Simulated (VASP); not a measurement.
# Si12N16O (a cell with a defect) in VASP: notebook, part 2 of 3

VASP 6.6.1. Earlier steps stand in the parts before.

## 3. Single point, PBE

Contents of INCAR:

```
PREC = Accurate ; ENCUT = 520
EDIFF = 1E-6 ; ISMEAR = -1
SIGMA = 0.01 ; LREAL = Auto
LASPH = T ; NELM = 120
ALGO = Normal ; ISIF = 2
LWAVE = F ; LCHARG = T
GGA = PE ; LELF = T
LVHAR = T ; NELECT = 136.0
NBANDS = 87 ; GGA_COMPAT = F
ISYM = -1
```

Contents of KPOINTS:

```
explicit points
1
Reciprocal
  0.25000000   0.25000000   0.25000000 1
```

Contents of POSCAR:

```
Si12N16O
1.0
    7.6633883300      0.0000000000      0.0000000000
   -3.8316941700      6.6366889800      0.0000000000
    0.0000000000      0.0000000000      5.8522780000
Si N O
12 16 1
Direct
    0.2368674407      0.8352000548      0.3825349719
    0.4194835741      0.2457029409      0.1287078297
    0.8524931307      0.6448682487      0.0973933569
    0.1727948195      0.4080635703      0.3734096364
    0.5907847639      0.7685094202      0.3745228781
    0.7621860357      0.1838037015      0.1245890916
    0.1954673384      0.8412289647      0.8935915211
    0.3996436884      0.2343826876      0.6286651113
    0.8222973980      0.5835735277      0.6112681250
    0.1712215140      0.4208952700      0.8754457666
    0.5841680907      0.7714866578      0.8749876544
    0.7675081773      0.1741253814      0.6238543350
    0.3310224399      0.6692523958      0.3835438098
    0.6776510064      0.3553636470      0.1255360733
    0.9723699287      0.6738834701      0.3680423247
    0.3463857201      0.9877999436      0.1432790787
    0.6466970209      0.6894168182      0.1235790576
    0.3318965463      0.3076511505      0.3764674200
    0.0291263038      0.3312219401      0.1267277460
    0.7043143970      0.0314322399      0.3740755309
    0.3277543455      0.6800020332      0.8760380146
    0.6564538399      0.3245540067      0.6131974592
    0.9645598324      0.6045909356      0.8441090803
    0.2887519650      0.9750886352      0.6335614952
    0.6697816028      0.7001611819      0.6253499919
    0.3318838500      0.3108024206      0.8787572976
    0.0302369697      0.3227169461      0.6208223533
    0.7017049445      0.0352790376      0.8741471270
    0.0148168358     -0.1044401813      0.0076824785
```

Potentials or basis: VASP PAW PBE potentials, release 64 (Si, N, O).

The run is started by

```
$ cat potpaw_PBE.64/Si/POTCAR potpaw_PBE.64/N/POTCAR potpaw_PBE.64/O/POTCAR > POTCAR
$ mpirun -np 1 vasp_std > vasp.out
```

OUTCAR:

```text
PREC = Accurate
   ENCUT = 520
   EDIFF = 1E-6
   ISMEAR = -1
   LREAL = Auto
   LASPH = T
   NELM = 120
   ISIF = 2
   GGA = PE
   NELECT = 136.0
   ISYM = -1

 ion  position               nearest neighbor table
   1  0.237  0.835  0.383-  24 1.74  16 1.75  13 1.75  15 1.77   7 2.88   5 3.00   7 3.01   8 3.03
                             3 3.05   4 3.06   9 3.08   2 3.11
   2  0.419  0.246  0.129-  14 1.72  18 1.76  16 1.77  26 1.78   6 2.89   8 2.93   8 2.93   7 3.02
                             4 3.09   1 3.11
   3  0.852  0.645  0.097-  29 1.77  17 1.78  15 1.79  23 1.82  14 1.94   7 2.58   9 2.87  11 2.98
                             9 3.03   1 3.05   5 3.07
   4  0.173  0.408  0.373-  19 1.73  27 1.73  18 1.74  13 1.75  10 2.92  10 2.94   5 3.01   8 3.06
                             1 3.06  12 3.07   2 3.09   6 3.09
   5  0.591  0.769  0.375-  17 1.72  13 1.74  20 1.75  25 1.76  11 2.92  11 2.93   1 3.00   4 3.01
                            12 3.07   3 3.07   9 3.10   6 3.13
   6  0.762  0.184  0.125-  14 1.73  28 1.77  19 1.77  20 1.78   2 2.89  12 2.92  12 2.93  10 3.09
                             4 3.09  11 3.11   5 3.13
   7  0.195  0.841  0.894-  29 1.76  24 1.77  23 1.82  16 1.85  21 1.95   3 2.58   1 2.88   1 3.01
                             2 3.02   9 3.03   8 3.04  10 3.13
   8  0.400  0.234  0.629-  24 1.73  22 1.73  18 1.75  26 1.75   2 2.93   2 2.93   9 3.00   1 3.03
                             7 3.04   4 3.06  12 3.08  10 3.11
   9  0.822  0.584  0.611-  23 1.70  15 1.74  22 1.74  25 1.79   3 2.87  12 2.95   8 3.00   7 3.03
                             3 3.03   1 3.08   5 3.10
  10  0.171  0.421  0.875-  21 1.73  19 1.75  27 1.77  26 1.81   4 2.92   4 2.94  11 2.95  12 3.08
                             6 3.09   8 3.11   7 3.13
  11  0.584  0.771  0.875-  21 1.72  17 1.74  28 1.75  25 1.80   5 2.92   5 2.93  10 2.95   3 2.98
                            12 3.05   6 3.11
  12  0.768  0.174  0.624-  28 1.73  20 1.74  22 1.74  27 1.75   6 2.92   6 2.93   9 2.95  11 3.05
                             5 3.07   4 3.07   8 3.08  10 3.08
  13  0.331  0.669  0.384-   5 1.74   4 1.75   1 1.75
  14  0.678  0.355  0.126-   2 1.72   6 1.73   3 1.94
  15  0.972  0.674  0.368-   9 1.74   1 1.77   3 1.79
  16  0.346  0.988  0.143-   1 1.75   2 1.77   7 1.85
  17  0.647  0.689  0.124-   5 1.72  11 1.74   3 1.78
  18  0.332  0.308  0.376-   4 1.74   8 1.75   2 1.76
[... 8 lines left out ...]
  27  0.030  0.323  0.621-   4 1.73  12 1.75  10 1.77
  28  0.702  0.035  0.874-  12 1.73  11 1.75   6 1.77
  29  0.015  0.896  0.008-   7 1.76   3 1.77

IMPORTANT INFORMATION: All symmetrisations will be switched off!
NOSYMM: (Re-)initialisation of all symmetry stuff for point group C_1.

----------------------------------------------------------------------------------------

                                     Primitive cell

  volume of cell :     297.6441

  direct lattice vectors                    reciprocal lattice vectors
     7.663388330  0.000000000  0.000000000     0.130490582  0.075338772  0.000000000
    -3.831694170  6.636688980  0.000000000     0.000000000  0.150677545  0.000000000
     0.000000000  0.000000000  5.852278000     0.000000000  0.000000000  0.170873632

  length of vectors
     7.663388330  7.663388339  5.852278000     0.150677545  0.150677545  0.170873632

  position of ions in fractional coordinates (direct lattice)
     0.236867441  0.835200055  0.382534972
     0.419483574  0.245702941  0.128707830
     0.852493131  0.644868249  0.097393357
     0.172794819  0.408063570  0.373409636
     0.590784764  0.768509420  0.374522878
     0.762186036  0.183803701  0.124589092
[... 21 lines left out ...]
     0.701704945  0.035279038  0.874147127
     0.014816836  0.895559819  0.007682479

  ion indices of the primitive-cell ions
   primitive index   ion index
                 1           1
                 2           2
                 3           3
                 4           4
                 5           5
                 6           6
[... 21 lines left out ...]
                28          28
                29          29

----------------------------------------------------------------------------------------

 KPOINTS: explicit points

Read explicit list of k-points.

 Found      1 k-points:

 Following reciprocal coordinates:
            Coordinates               Weight
  0.250000  0.250000  0.250000      1.000000
   k-points           NKPTS =      1   k-points in BZ     NKDIM =      1   number of bands    NBANDS=     87
   number of dos      NEDOS =    301   number of ions     NIONS =     29
   total plane-waves  NPLWV = 172800
   dimension x,y,z NGX =    60 NGY =   60 NGZ =   48
   dimension x,y,z NGXF=   120 NGYF=  120 NGZF=   96
   ions per type =              12  16   1
   NGX,Y,Z   is equivalent  to a cutoff of  13.02, 13.02, 13.64 a.u.
   NGXF,Y,Z  is equivalent  to a cutoff of  26.03, 26.03, 27.27 a.u.
 SYSTEM =  unknown system
   PREC   = accura    normal or accurate (medium, high low for compatibility)
   ISTART =      0    job   : 0-new  1-cont  2-samecut
   ICHARG =      2    charge: 1-file 2-atom 10-const
   ISPIN  =      1    spin polarized calculation?
   LNONCOLLINEAR =      F non collinear calculations
   LSORBIT =      F    spin-orbit coupling
   LASPH  =      T    aspherical Exc in radial PAW
   ENCUT  =  520.0 eV  38.22 Ry    6.18 a.u.  14.25 14.25 10.88*2*pi/ulx,y,z
   NELM   =    120;   NELMIN=  2; NELMDL= -5     # of ELM steps
   EDIFF  = 0.1E-05   stopping-criterion for ELM
   LREAL  =      T    real-space projection
   EDIFFG = 0.1E-04   stopping-criterion for IOM
   NSW    =      0    number of steps for IOM
   IBRION =     -1    ionic relax: 0-MD 1-quasi-New 2-CG
   NFREE  =      0    steps in history (QN), initial steepest desc. (CG)
   ISIF   =      2    stress and relaxation
   ISYM   =     -1    0-nonsym 1-usesym 2-fastsym
   POTIM  = 0.5000    time-step for ionic-motion
   TEBEG  =    0.0;   TEEND  =   0.0 temperature during run
   PSTRESS=    0.0 pullay stress
   NELECT =     136.0000    total number of electrons
   NUPDOWN=      -1.0000    fix difference up-down
   EMIN   =  10.00;   EMAX   =-10.00  energy-range for DOS
   EFERMI =   0.00;   METHOD = LEGACY
   ISMEAR =    -1;   SIGMA  =   0.01  broadening in eV -4-tet -1-fermi 0-gaus
   EFERMI_NEDOS =   21; number of points for ismear=-14 and -15
   IALGO  =     38    algorithm
   IMIX   =      4    mixing-type and parameters
     AMIX     =   0.40;   BMIX     =  1.00
     AMIX_MAG =   1.60;   BMIX_MAG =  1.00
  volume/ion in A,a.u.               =      10.26        69.26
  Fermi-wavevector in a.u.,A,eV,Ry     =   1.260923  2.382800 21.632283  1.589928
  Thomas-Fermi vector in A             =   2.394409
   LORBIT       =      0    0 simple, 1 ext, 2 COOP (PROOUT), +10 PAW based schemes
   GGA     = PE    functional components
   LHFCALC =     F    Hartree Fock is set to
   AEXX    =    0.0000 exact exchange contribution
   IVDW    =     0    specifies the selected vdW correction
   LEPSILON=     F    determine dielectric tensor
   LRPA    =     F    only Hartree local field effects (RPA)
 non-spin polarized calculation
  energy-cutoff  :      520.00
  volume of cell :      297.64
 maximum number of plane-waves:      8005
 NGX is ok and might be reduce to    56
   NGX = 29   NGY = 29   NGZ = 21

 number of electron     135.9999996 magnetization

 Free energy of the ion-electron system (eV)
  ---------------------------------------------------
  ext. energy  EPLUGINS =         0.00000000
  ---------------------------------------------------
  free energy    TOTEN  =      -217.05936130 eV

  energy without entropy =     -217.05936130  energy(sigma->0) =     -217.05936130

 E-fermi :   7.5388     XC(G=0): -11.0215

 val. band max:        7.2207190695   @ k =   0.2500   0.2500   0.2500
 cond. band min:      11.1676208989   @ k =   0.2500   0.2500   0.2500
 fundamental gap:      3.9469018294
 Fermi energy:         7.5387711098

 k-point     1 :       0.2500    0.2500    0.2500
  band No.  band energies     occupation
      1     -11.5973      2.00000
      2     -10.7567      2.00000
      3     -10.4036      2.00000
      4      -9.8486      2.00000
      5      -9.5226      2.00000
      6      -9.1895      2.00000
[... 72 lines left out ...]
     79      13.0791      0.00000
     80      13.2283      0.00000
 [bands above 80 left out]

------------------------ aborting loop because EDIFF is reached ----------------------------------------

  FORCE on cell =-STRESS in cart. coord.  units (eV):
  Direction    XX          YY          ZZ          XY          YZ          ZX
  --------------------------------------------------------------------------------------
  -------------------------------------------------------------------------------------
  Total       21.9103814     22.1669937     21.8237464      5.6322638      2.1732022      2.1725951
  in kB      117.9405838    119.3218927    117.4742396     30.3177050     11.6980497     11.6947821
  external PRESSURE =     118.2455720 kB  Pullay stress =       0.0000000 kB

 VOLUME and BASIS-vectors are now :
 -----------------------------------------------------------------------------
  energy-cutoff  :      520.00
  volume of cell :      297.64
      direct lattice vectors                 reciprocal lattice vectors
     7.663388330  0.000000000  0.000000000     0.130490582  0.075338772  0.000000000
    -3.831694170  6.636688980  0.000000000     0.000000000  0.150677545  0.000000000
     0.000000000  0.000000000  5.852278000     0.000000000  0.000000000  0.170873632

 POSITION                                       TOTAL-FORCE (eV/Angst)
 -----------------------------------------------------------------------------------
     -1.38502      5.54296      2.23870         0.003606     -0.013286      0.008499
      2.27321      1.63065      0.75323        -0.022623     -0.000492      0.001554
      4.06205      4.27979      0.56997        -0.024247     -0.062055      0.030869
     -0.23938      2.70819      2.18530         0.005398     -0.002551      0.000914
      1.58272      5.10036      2.19181        -0.004773      0.007989     -0.002289
      5.13665      1.21985      0.72913         0.032018     -0.010912      0.000608
[... 21 lines left out ...]
      5.24226      0.23414      5.11575         0.001764     -0.003514     -0.003434
     -3.31796      5.94355      0.04496        -0.034163      0.057929      0.003553
 -----------------------------------------------------------------------------------
    total drift:                               -0.002588     -0.014646     -0.004819

  FREE ENERGIE OF THE ION-ELECTRON SYSTEM (eV)
  ---------------------------------------------------
  free  energy   TOTEN  =      -217.0593612961 eV

  energy  without entropy=     -217.0593612961  energy(sigma->0) =     -217.05936130
```

It took 2.8 min on 1 thread of AMD EPYC 7R43 (Zen 3), shared host; peak memory 0.36 GiB.

What came out:

```yaml
Free_energy: -217.0594 eV
Largest_force: 0.082 eV/Å
```

Forces on the atoms (eV/Å):
```
Si   0.004 -0.013  0.008
Si  -0.023  0.000  0.002
Si  -0.024 -0.062  0.031
Si   0.005 -0.003  0.001
Si  -0.005  0.008 -0.002
Si   0.032 -0.011  0.001
Si   0.071 -0.005 -0.041
Si   0.003 -0.003 -0.005
Si  -0.008 -0.007 -0.014
Si  -0.005 -0.013  0.000
Si   0.007  0.014  0.001
Si   0.005  0.001 -0.001
N   -0.003 -0.003  0.000
N   -0.003  0.009  0.000
N   -0.003  0.007  0.002
N   -0.014  0.005  0.003
N    0.011  0.003 -0.002
N   -0.002  0.002  0.003
N    0.001  0.003  0.000
N    0.000 -0.007  0.004
N   -0.008  0.001  0.000
N   -0.005  0.003  0.003
N   -0.002  0.012  0.011
N   -0.002  0.000 -0.003
N    0.002 -0.002 -0.003
N   -0.001 -0.001  0.001
N   -0.002  0.006  0.001
N    0.002 -0.004 -0.003
O   -0.034  0.058  0.004
```

Levels at points of the mesh, in eV from the Fermi level:
```
           k point  band 65  band 66  band 67  band 68  band 69  band 70  band 71  band 72
(0.25, 0.25, 0.25)    -1.31    -1.23    -0.85    -0.32     3.63     4.07     4.33     4.54
```

Caveat: the cell carries a net charge on a neutralising background, which shifts energy and pressure; the cell is charged against a uniform background, so pressure and absolute levels hang on convention.

[end of part 2 of 3]
